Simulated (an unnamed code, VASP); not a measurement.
**SnO: VASP beside the unnamed code**

The input INCAR:

```
SYSTEM = SnO
  ALGO = Normal
  EDIFF = 1E-6
  ENCUT = 1340
  GGA = PS
  GGA_COMPAT = .FALSE.
  ISIF = 2
  ISMEAR = 0
  LASPH = .TRUE.
  LCHARG = .TRUE.
  LELF = .TRUE.
  LREAL = .FALSE.
  LVHAR = .TRUE.
  LWAVE = .FALSE.
  NBANDS = 50
  NELM = 120
  PREC = Accurate
  SIGMA = 0.1
```

Contents of KPOINTS:

```
k-points
0
G
  6 6 2
  0 0 0
```

File POSCAR:

```
SnO
1.0
    2.7369120000     -2.7377960000      0.0000000000
    2.7369120000      2.7377960000      0.0000000000
    0.0000000000      0.0000000000     10.2219600000
Sn O
4 4
Direct
    0.7365470000      0.2634530000      0.8638580000
    0.2634530000      0.7365470000      0.1361420000
    0.7634530000      0.2365470000      0.3638580000
    0.2365470000      0.7634530000      0.6361420000
    0.2619440000      0.2380560000      0.2500000000
    0.7380560000      0.7619440000      0.7500000000
    0.2380560000      0.2619440000      0.7500000000
    0.7619440000      0.7380560000      0.2500000000
```

Input for the unnamed code:

```yaml
crystal:
  lattice:
    - [2.736912, -2.737796, 0.0]
    - [2.736912, 2.737796, 0.0]
    - [0.0, 0.0, 10.22196]
  atoms:
    - { symbol: Sn, position: [0.736547, 0.263453, 0.863858] }
    - { symbol: Sn, position: [0.263453, 0.736547, 0.136142] }
    - { symbol: Sn, position: [0.763453, 0.236547, 0.363858] }
    - { symbol: Sn, position: [0.236547, 0.763453, 0.636142] }
    - { symbol: O, position: [0.261944, 0.238056, 0.25] }
    - { symbol: O, position: [0.738056, 0.761944, 0.75] }
    - { symbol: O, position: [0.238056, 0.261944, 0.75] }
    - { symbol: O, position: [0.761944, 0.738056, 0.25] }
basis:
  ecutwfc: 420
kpoints:
  mp_grid: { grid: [6, 6, 2] }
hamiltonian:
  xc: pbesol
scf:
  occupations: { method: gaussian, width: 0.1 }
output:
  forces: true
  stress: true
  eigenvalues: true
```

Alike in both runs: task single point; functional PBEsol; k mesh 6 × 6 × 2; occupations gaussian, width 0.1 eV; no spin polarisation.

|  | VASP | unnamed code |
| --- | --- | --- |
| version | VASP 6.6.1 | unnamed code |
| potentials or method | VASP PAW PBE potentials, release 64 (Sn_d, O_h) | scalar-relativistic, plane waves, PAW |
| plane-wave cutoff (eV) | 1340 | 420 |
| valence electrons in the cell | 80 | 80 |

|  | VASP | unnamed code | unnamed code less VASP |
| --- | --- | --- | --- |
| gap on the k mesh at the Fermi level (eV) | 0.51 | 0.50 | -0.010 |
| least direct gap on the mesh (eV) | 1.64 | 1.68 | +0.041 |
| pressure (GPa) | -3.9 | -4.0 | -0.14 |
| traceless stress, the component that is largest in VASP (GPa) | 0.49 | 0.45 | -0.033 |
| rms of the force components (eV/Å) | 0.129 | 0.157 | +0.0281 |

VASP's potentials were made for PBE, not for PBEsol. Atom by atom the forces differ by 0.028 eV/Å (rms over components).

Time and hardware:

- unnamed code: 15 s of wall time on 2 threads of an Intel Xeon at 2.5 GHz (Skylake/Cascade Lake), started by `dft run input.yaml --threads 2 --pin off --max-ram 5120MiB --backend cpu --events-out ev --progress --plain --runs-dir out`.

Each run was timed once on a shared host, so it is rough. A time includes anything else that the run computed. The unnamed code was a development build.
